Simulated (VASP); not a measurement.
A run of VASP 6.6.1 is set up as follows.

INCAR

```
  ALGO = Normal
  EDIFF = 1E-6
  ENCUT = 500
  GGA = PS
  GGA_COMPAT = F
  ISIF = 2
  ISMEAR = 0
  LASPH = T
  LCHARG = F
  LREAL = F
  LWAVE = F
  NBANDS = 11
  NELM = 120
  PREC = Accurate
  SIGMA = 0.01
```

KPOINTS

```
k-points
0
Gamma
  8 8 8
```

File POSCAR:

```
AlP
1.0
    0.0000000000      2.7351224707      2.7351224707
    2.7351224707      0.0000000000      2.7351224707
    2.7351224707      2.7351224707      0.0000000000
Al P
1 1
Direct
    0.0018280717      0.0018280717      0.0018280717
    0.7500000000      0.7500000000      0.7500000000
```

Potentials or basis: VASP PAW PBE potentials, release 64 (Al, P).

Run with:

```bash
$ cat potpaw_PBE.64/Al/POTCAR potpaw_PBE.64/P/POTCAR > POTCAR
$ mpirun -np 1 vasp_std > vasp.out
```

(1) Estimate the band gap on the k mesh.

(2) What does it give for the pressure?

(3) Estimate the largest force.

Results:

(1) 1.39 eV (least direct gap 3.10 eV).

(2) 0.1 GPa.

(3) 0.168 eV/Å.

Caveat: the cell differs from its parent crystal (atom 1 moved by [0.01, 0.01, 0.01] A); the PAW data sets were made with another functional, which shifts forces and pressure a little.

Time and hardware: the PBEsol single point behind this (2 atoms in its input) took 15 s of wall time on one MPI rank of Intel Xeon Platinum 8375C (Ice Lake). The host was shared with other jobs, which can slow a run.
